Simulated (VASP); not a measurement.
# HC6 in VASP: a series of runs

HC6 is run at these levels: LDA; tasks: single point.

All numbers are computed with VASP 6.6.1; they aren't measurements. Logs are shortened: lines on timing, memory, paths and dates and some standing lists are left out, and cuts for length are marked.

### Step 1. The cell of the first run

The cell holds a wire or tube with vacuum around it, 14 atoms: a = 4.890 Å, b = 8.870 Å, c = 22.747 Å, α = 90.00°, β = 90.00°, γ = 97.92°.

### Step 2. Single point, LDA

The input, INCAR:

```
SYSTEM = HC6
  PREC = Accurate
  ENCUT = 520
  EDIFF = 1E-6
  ISMEAR = 0
  SIGMA = 0.1
  LREAL = .FALSE.
  LASPH = .TRUE.
  NELM = 60
  ALGO = Normal
  ISIF = 2
  LWAVE = .FALSE.
  LCHARG = .FALSE.
  LDIPOL = .TRUE.
  IDIPOL = 3
  DIPOL = 0.5 0.5 0.299
  NBANDS = 38
```

The input, KPOINTS:

```
regular mesh
0
G
  6 3 1
  0 0 0
```

The input, POSCAR:

```
HC6
1.0
    4.8895256614      0.0000000000      0.0000000000
   -1.2223814153      8.7849592876      0.0000000000
    0.0000000000      0.0000000000     22.7474729025
C H
12 2
Direct
    0.0193612757      0.0774451030      0.1758437088
    0.5193612758      0.0774451030      0.1758437088
    0.2742015947      0.0968063788      0.2059542860
    0.7742015947      0.0968063788      0.2059542860
    0.2838822326      0.1355289303      0.2661754406
    0.7838822326      0.1355289303      0.2661754406
    0.0386279421      0.1545151615      0.2955067254
    0.5386279421      0.1545151615      0.2955067254
    0.0488684834      0.1954807970      0.3583587359
    0.5488684834      0.1954807970      0.3583587359
    0.3031723044      0.2126952264      0.3845470194
    0.8031723044      0.2126952264      0.3845470194
    0.0488684834      0.1112041249      0.4043294366
    0.0488684834      0.2797574692      0.4043294366
```

Potentials or basis: VASP PAW LDA potentials, release 64 (C, H).

Command:

```bash
cat potpaw_LDA.64/C/POTCAR potpaw_LDA.64/H/POTCAR > POTCAR
mpirun -np 1 vasp_std > vasp.out
```

OUTCAR:

```text
SYSTEM = HC6
   PREC = Accurate
   ENCUT = 520
   EDIFF = 1E-6
   ISMEAR = 0
   LREAL = .FALSE.
   LASPH = .TRUE.
   NELM = 60
   ISIF = 2

 ion  position               nearest neighbor table
   1  0.019  0.077  0.176-   4 1.41   3 1.41
   2  0.519  0.077  0.176-   4 1.41   3 1.41
   3  0.274  0.097  0.206-   2 1.41   1 1.41   5 1.41
   4  0.774  0.097  0.206-   1 1.41   2 1.41   6 1.41
   5  0.284  0.136  0.266-   8 1.40   7 1.40   3 1.41
   6  0.784  0.136  0.266-   7 1.40   8 1.40   4 1.41
   7  0.039  0.155  0.296-   6 1.40   5 1.40   9 1.47
   8  0.539  0.155  0.296-   5 1.40   6 1.40  10 1.47
   9  0.049  0.195  0.358-  13 1.29  14 1.29  12 1.37  11 1.37   7 1.47
  10  0.549  0.195  0.358-  11 1.37  12 1.37   8 1.47
  11  0.303  0.213  0.385-  10 1.37   9 1.37
  12  0.803  0.213  0.385-  14 1.34   9 1.37  10 1.37
  13  0.049  0.111  0.404-   9 1.29
  14  0.049  0.280  0.404-   9 1.29  12 1.34

  LATTYP: Found a simple monoclinic cell.
 ALAT       =     4.8895256614
 B/A-ratio  =     4.6522862293
 C/A-ratio  =     1.8139991911
 COS(beta)  =    -0.1378170405

  Lattice vectors:

 A1 = (   4.8895256614,   0.0000000000,   0.0000000000)
 A2 = (   0.0000000000,   0.0000000000, -22.7474729025)
 A3 = (  -1.2223814153,   8.7849592876,   0.0000000000)

Analysis of symmetry for initial positions (statically):
=====================================================================
 Subroutine PRICEL returns:
 Original cell was already a primitive cell.

 Routine SETGRP: Setting up the symmetry group for a
 simple monoclinic supercell.

 Subroutine GETGRP returns: Found  1 space group operations
 (whereof  1 operations were pure point group operations)
 out of a pool of  4 trial point group operations.

The static configuration has the point symmetry C_1 .

Analysis of symmetry for dynamics (positions and initial velocities):
=====================================================================
 Subroutine PRICEL returns:
 Original cell was already a primitive cell.

 Routine SETGRP: Setting up the symmetry group for a
 simple monoclinic supercell.

 Subroutine GETGRP returns: Found  1 space group operations
 (whereof  1 operations were pure point group operations)
 out of a pool of  4 trial point group operations.

The dynamic configuration has the point symmetry C_1 .

 Subroutine INISYM returns: Found  1 space group operations
 (whereof  1 operations are pure point group operations),
 and found     1 'primitive' translations

----------------------------------------------------------------------------------------

                                     Primitive cell

  volume of cell :     977.1014

  direct lattice vectors                    reciprocal lattice vectors
     4.889525661  0.000000000  0.000000000     0.204518816  0.028457730  0.000000000
    -1.222381415  8.784959288  0.000000000     0.000000000  0.113830920  0.000000000
     0.000000000  0.000000000 22.747472903     0.000000000  0.000000000  0.043960927

  length of vectors
     4.889525661  8.869595594 22.747472903     0.206489197  0.113830920  0.043960927

  position of ions in fractional coordinates (direct lattice)
     0.019361276  0.077445103  0.175843709
     0.519361276  0.077445103  0.175843709
     0.274201595  0.096806379  0.205954286
     0.774201595  0.096806379  0.205954286
     0.283882233  0.135528930  0.266175441
     0.783882233  0.135528930  0.266175441
     0.038627942  0.154515162  0.295506725
     0.538627942  0.154515162  0.295506725
     0.048868483  0.195480797  0.358358736
     0.548868483  0.195480797  0.358358736
     0.303172304  0.212695226  0.384547019
     0.803172304  0.212695226  0.384547019
     0.048868483  0.111204125  0.404329437
     0.048868483  0.279757469  0.404329437

  ion indices of the primitive-cell ions
   primitive index   ion index
                 1           1
                 2           2
[... 25 lines left out ...]
     0.000000000  0.037943640  0.000000000     0.000000000  0.333333333  0.000000000
     0.000000000  0.000000000  0.043960927     0.000000000  0.000000000  1.000000000

  Length of vectors
     0.034414866  0.037943640  0.043960927

  Shift w.r.t. Gamma in fractional coordinates (k-lattice)
     0.000000000  0.000000000  0.000000000

 Subroutine IBZKPT returns following result:
 ===========================================

 Found     10 irreducible k-points:

 Following reciprocal coordinates:
            Coordinates               Weight
  0.000000  0.000000  0.000000      1.000000
  0.166667  0.000000  0.000000      2.000000
  0.333333  0.000000  0.000000      2.000000
  0.500000  0.000000  0.000000      1.000000
  0.000000  0.333333  0.000000      2.000000
  0.166667  0.333333  0.000000      2.000000
  0.333333  0.333333  0.000000      2.000000
  0.500000  0.333333  0.000000      2.000000
 -0.333333  0.333333  0.000000      2.000000
 -0.166667  0.333333  0.000000      2.000000
   k-points           NKPTS =     10   k-points in BZ     NKDIM =     10   number of bands    NBANDS=     38
   number of dos      NEDOS =    301   number of ions     NIONS =     14
   total plane-waves  NPLWV = 453600
   dimension x,y,z NGX =    36 NGY =   70 NGZ =  180
   dimension x,y,z NGXF=    72 NGYF=  140 NGZF=  360
   ions per type =              12   2
   NGX,Y,Z   is equivalent  to a cutoff of  12.24, 13.12, 13.15 a.u.
   NGXF,Y,Z  is equivalent  to a cutoff of  24.48, 26.24, 26.31 a.u.
 SYSTEM =  HC6
   PREC   = accura    normal or accurate (medium, high low for compatibility)
   ISTART =      0    job   : 0-new  1-cont  2-samecut
   ICHARG =      2    charge: 1-file 2-atom 10-const
   ISPIN  =      1    spin polarized calculation?
   LNONCOLLINEAR =      F non collinear calculations
   LSORBIT =      F    spin-orbit coupling
   LASPH  =      T    aspherical Exc in radial PAW
   ENCUT  =  520.0 eV  38.22 Ry    6.18 a.u.   9.09 16.49 42.30*2*pi/ulx,y,z
   NELM   =     60;   NELMIN=  2; NELMDL= -5     # of ELM steps
   EDIFF  = 0.1E-05   stopping-criterion for ELM
   LREAL  =      F    real-space projection
   EDIFFG = 0.1E-04   stopping-criterion for IOM
   NSW    =      0    number of steps for IOM
   IBRION =     -1    ionic relax: 0-MD 1-quasi-New 2-CG
   NFREE  =      0    steps in history (QN), initial steepest desc. (CG)
   ISIF   =      2    stress and relaxation
   ISYM   =      2    0-nonsym 1-usesym 2-fastsym
   POTIM  = 0.5000    time-step for ionic-motion
   TEBEG  =    0.0;   TEEND  =   0.0 temperature during run
   PSTRESS=    0.0 pullay stress
   NELECT =      50.0000    total number of electrons
   NUPDOWN=      -1.0000    fix difference up-down
   EMIN   =  10.00;   EMAX   =-10.00  energy-range for DOS
   EFERMI =   0.00;   METHOD = LEGACY
   ISMEAR =     0;   SIGMA  =   0.10  broadening in eV -4-tet -1-fermi 0-gaus
   EFERMI_NEDOS =   21; number of points for ismear=-14 and -15
   IALGO  =     38    algorithm
   IMIX   =      4    mixing-type and parameters
     AMIX     =   0.40;   BMIX     =  1.00
     AMIX_MAG =   1.60;   BMIX_MAG =  1.00
  volume/ion in A,a.u.               =      69.79       470.99
  Fermi-wavevector in a.u.,A,eV,Ry     =   0.607787  1.148551  5.026066  0.369405
  Thomas-Fermi vector in A             =   1.662378
   LORBIT       =      0    0 simple, 1 ext, 2 COOP (PROOUT), +10 PAW based schemes
   GGA     = CA    functional components
   LHFCALC =     F    Hartree Fock is set to
   AEXX    =    0.0000 exact exchange contribution
   IVDW    =     0    specifies the selected vdW correction
   LEPSILON=     F    determine dielectric tensor
   LRPA    =     F    only Hartree local field effects (RPA)
 non-spin polarized calculation
 Gauss-broadening in eV      SIGMA  =   0.10
  energy-cutoff  :      520.00
  volume of cell :      977.10
 maximum number of plane-waves:     26378
   NGX = 19   NGY = 33   NGZ = 85

 dipolmoment           0.000000      0.000000      0.072175 electrons x Angstroem

 number of electron      49.9999996 magnetization

 dipolmoment           0.000000      0.000000     -0.095325 electrons x Angstroem

 Free energy of the ion-electron system (eV)
  ---------------------------------------------------
  ext. energy  EPLUGINS =         0.00000000
  ---------------------------------------------------
  free energy    TOTEN  =      -111.95946122 eV

  energy without entropy =     -111.89957491  energy(sigma->0) =     -111.92951807

 E-fermi :  -4.6792     XC(G=0):  -1.8653

 val. band max:       -4.7195646377   @ k =  -0.1667   0.3333   0.0000
 cond. band min:      -4.6164306117   @ k =   0.3333   0.0000   0.0000
 fundamental gap:      0.1031340260
 Fermi energy:        -4.6791707998

 k-point     1 :       0.0000    0.0000    0.0000
  band No.  band energies     occupation
      1     -23.9057      2.00000
      2     -22.6173      2.00000
      3     -20.2404      2.00000
      4     -19.2136      2.00000
      5     -19.0455      2.00000
      6     -17.8844      2.00000
[... 389 lines left out ...]
     36       1.5200      0.00000
     37       1.8901      0.00000
 [bands above 37 left out]

------------------------ aborting loop because EDIFF is reached ----------------------------------------

 vacuum level on the upper side and lower side of the slab       (xc-potential included)        -0.251         0.142

  FORCE on cell =-STRESS in cart. coord.  units (eV):
  Direction    XX          YY          ZZ          XY          YZ          ZX
  --------------------------------------------------------------------------------------
  -------------------------------------------------------------------------------------
  Total        1.9496043      2.2631370     10.6488818     -2.2583605      3.7103726     -0.6599236
  in kB        3.1968143      3.7109217     17.4612346     -3.7030895      6.0839897     -1.0820930
  external PRESSURE =       8.1229902 kB  Pullay stress =       0.0000000 kB

 VOLUME and BASIS-vectors are now :
 -----------------------------------------------------------------------------
  energy-cutoff  :      520.00
  volume of cell :      977.10
      direct lattice vectors                 reciprocal lattice vectors
     4.889525661  0.000000000  0.000000000     0.204518816  0.028457730  0.000000000
    -1.222381415  8.784959288  0.000000000     0.000000000  0.113830920  0.000000000
     0.000000000  0.000000000 22.747472903     0.000000000  0.000000000  0.043960927

 POSITION                                       TOTAL-FORCE (eV/Angst)
 -----------------------------------------------------------------------------------
     -0.00000      0.68035      4.00000         0.071035      0.564584      2.209341
      2.44476      0.68035      4.00000        -0.043055      0.535189      2.186854
      1.22238      0.85044      4.68494        -0.049096     -0.895125     -3.764213
      3.66714      0.85044      4.68494         0.025716     -1.037928     -3.938349
      1.22238      1.19062      6.05482        -0.175866      0.345347      1.421751
      3.66714      1.19062      6.05482         0.207062      0.415951      1.499816
     -0.00000      1.35741      6.72203         0.056584     -0.234021     -1.029243
      2.44476      1.35741      6.72203        -0.021745      0.138093      0.581716
     -0.00001      1.71729      8.15176         0.140676     -3.047333     -7.756208
      2.44475      1.71729      8.15176         0.189373     -0.355261     -1.452224
      1.22237      1.86852      8.74747        -0.134946      0.175295      3.122346
      3.66714      1.86852      8.74747         0.335647      1.363817      2.832523
      0.10301      0.97692      9.19747         1.220062     -0.301450      0.660229
     -0.10303      2.45766      9.19747        -1.821447      2.332841      3.425661
 -----------------------------------------------------------------------------------
    total drift:                                0.000510      0.000334     -0.000331

  FREE ENERGIE OF THE ION-ELECTRON SYSTEM (eV)
  ---------------------------------------------------
  free  energy   TOTEN  =      -111.9594612244 eV

  energy  without entropy=     -111.8995749111  energy(sigma->0) =     -111.92951807

 vacuum level on the upper side and lower side of the slab         1.047         1.449
```

It took 8.1 min on 1 thread of Intel Xeon 6975P-C (Granite Rapids), shared host; peak memory 0.77 GiB.

Results:

| Quantity | Value |
| --- | --- |
| Free energy | -111.9595 eV |
| Largest force | 8.335 eV/Å |
| Band gap on the k mesh | zero (bands 25 and 26 overlap by 0.01 eV) |

Forces on the atoms (eV/Å):
```
C    0.071  0.565  2.209
C   -0.043  0.535  2.187
C   -0.049 -0.895 -3.764
C    0.026 -1.038 -3.938
C   -0.176  0.345  1.422
C    0.207  0.416  1.500
C    0.057 -0.234 -1.029
C   -0.022  0.138  0.582
C    0.141 -3.047 -7.756
C    0.189 -0.355 -1.452
C   -0.135  0.175  3.122
C    0.336  1.364  2.833
H    1.220 -0.301  0.660
H   -1.821  2.333  3.426
```

Levels at points of the mesh, in eV from the Fermi level:
```
           k point  band 21  band 22  band 23  band 24  band 25  band 26  band 27  band 28  band 29  band 30
(0.00, 0.00, 0.00)    -2.28    -1.27    -0.79    -0.28    -0.06     0.17     0.58     1.20     2.75     3.29
(0.50, 0.00, 0.00)    -2.28    -1.81    -1.08    -0.46    -0.07    -0.05     2.52     2.81     4.29     5.09
```

### Step 3. Single point, LDA

The input, INCAR:

```
ALGO = Normal
DIPOL = 0.5 0.5 0.303
EDIFF = 1E-6
ENCUT = 520
IDIPOL = 3
ISIF = 2
ISMEAR = 0
LASPH = True
LCHARG = True
LDIPOL = True
LELF = True
LREAL = False
LVACPOTAV = True
LVHAR = True
LWAVE = False
NBANDS = 38
NELM = 80
PREC = Accurate
SIGMA = 0.1
```

The input, KPOINTS:

```
k-points
0
Gamma
  6 3 1
```

Changes to POSCAR since step 2:

```diff
@@ -20,3 +20,3 @@
     0.8031723044      0.2126952264      0.3845470194
-    0.0488684834      0.1112041249      0.4043294366
-    0.0488684834      0.2797574692      0.4043294366
+    0.0488684834      0.1112041249      0.4324644300
+    0.0488684834      0.2797574692      0.4324644300
```

Potentials or basis: VASP PAW LDA potentials, release 64 (C, H).

Command:

```bash
cat potpaw_LDA.64/C/POTCAR potpaw_LDA.64/H/POTCAR > POTCAR
mpirun -np 1 vasp_std > vasp.out
```

Wall time 9.8 min (1 thread of Intel Xeon 6975P-C (Granite Rapids), shared host); peak memory 0.78 GiB.

The run converged. Its results:

* Free energy: -112.9041 eV
* Largest force: 5.086 eV/Å
* Band gap on the k mesh: zero (filled and empty bands overlap)

Forces in eV/Å, atoms in the order of the input:
```
C    0.004  0.439  2.025
C    0.009  0.573  1.942
C    0.035 -0.834 -3.298
C   -0.050 -0.911 -3.359
C    0.069  0.185  0.962
C   -0.054  0.272  1.012
C    0.003  0.590  0.739
C   -0.004  0.278  0.691
C   -0.111 -1.205 -4.940
C    0.175 -0.374 -1.190
C   -1.571 -0.738  3.043
C    1.751  0.862  3.027
H    1.253  2.169 -0.423
H   -1.508 -1.305 -0.231
```

Levels at points of the mesh, in eV from the Fermi level:
| k point | band 21 | band 22 | band 23 | band 24 | band 25 | band 26 | band 27 | band 28 | band 29 | band 30 |
| --- | --- | --- | --- | --- | --- | --- | --- | --- | --- | --- |
| (0.00, 0.00, 0.00) | -2.28 | -2.24 | -1.34 | -0.25 | -0.02 | 0.06 | 0.64 | 1.00 | 2.52 | 2.78 |
| (0.50, 0.00, 0.00) | -2.90 | -2.08 | -1.82 | -0.89 | -0.04 | -0.02 | 1.43 | 2.83 | 2.94 | 3.57 |

[end of part 1 of 2]
